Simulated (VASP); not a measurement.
A run of VASP 6.6.1:

The input INCAR:

```
PREC     = Accurate       # precision mode
ENCUT    = 520            # plane-wave cutoff, eV
EDIFF    = 1E-7           # SCF threshold, eV
ISMEAR   = 0              # smearing method
SIGMA    = 0.1            # smearing width, eV
LREAL    = Auto         
LASPH    = T              # aspherical terms in the spheres
NELM     = 100            # most SCF steps
ALGO     = Fast           # electronic algorithm
ISIF     = 2              # what is computed and relaxed
LWAVE    = F              # write WAVECAR
LCHARG   = F              # write CHGCAR
GGA      = PE             # functional
ISYM     = 0            
NBANDS   = 60             # bands
```

The input KPOINTS:

```
Automatic mesh
0
Gamma
  2 2 2
  0.5 0.5 0.5
```

File POSCAR:

```
B15As8
1.0
    6.1074945916      0.0449659572      0.1060574937
    0.0537663036      6.8309152296      0.0800995068
    0.1232147807      0.0851900478      7.2869009580
As B
8 15
Direct
    0.9102568062     -0.0150243374      0.7722904251
    0.3606123830      0.7971306911      0.4868581776
    0.5984861734      0.2987093888      0.0285918682
    0.8831804165      0.9638365299      0.3260737161
    0.1783766820      0.2430952913      0.7169195556
    0.1541151217      0.2385913625      0.3732302627
    0.5522566813      0.1159248686      0.5139456173
    0.6336269067      0.5597493621      0.5686864886
    0.5546718112      0.5864536291      0.8545634713
    0.5365839050      0.5604469686      0.1902529940
    0.7104759389      0.7204524214      0.0346546740
    0.8033334130      0.5045206947      0.1669575368
    0.1882576108      0.8194020735      0.0496623094
    0.0627389243      0.5130151493      0.8092727105
    0.8148553143      0.5086465394      0.9173919513
    0.4382788599      0.7539489599      0.0288612342
    0.0417017808      0.6019174104      0.0473822351
    0.2857038539      0.6625092427      0.2328093808
    0.0934881913      0.7358256259      0.6655725560
    0.9239351896      0.8865007814      0.0490933517
    0.2673431171      0.6608121467      0.8645502504
    0.9409590546      0.6732907372      0.4733872400
    0.0411709816      0.5229359261      0.2921610354
```

Potentials or basis: VASP PAW PBE potentials, release 64 (As, B).

Launch:

```console
$ cat potpaw_PBE.64/As/POTCAR potpaw_PBE.64/B/POTCAR > POTCAR
$ mpirun -np 1 vasp_std > vasp.out
```

Hardware: 1 thread of Oxide Virtual Turin-like Processor, with other jobs on the host.

Q: How long does it take, and how much memory?

A: It took 100 s on 1 thread of Oxide Virtual Turin-like Processor, on a shared host, peak memory 0.32 GiB. Counts: scf iterations 17, k points 4.
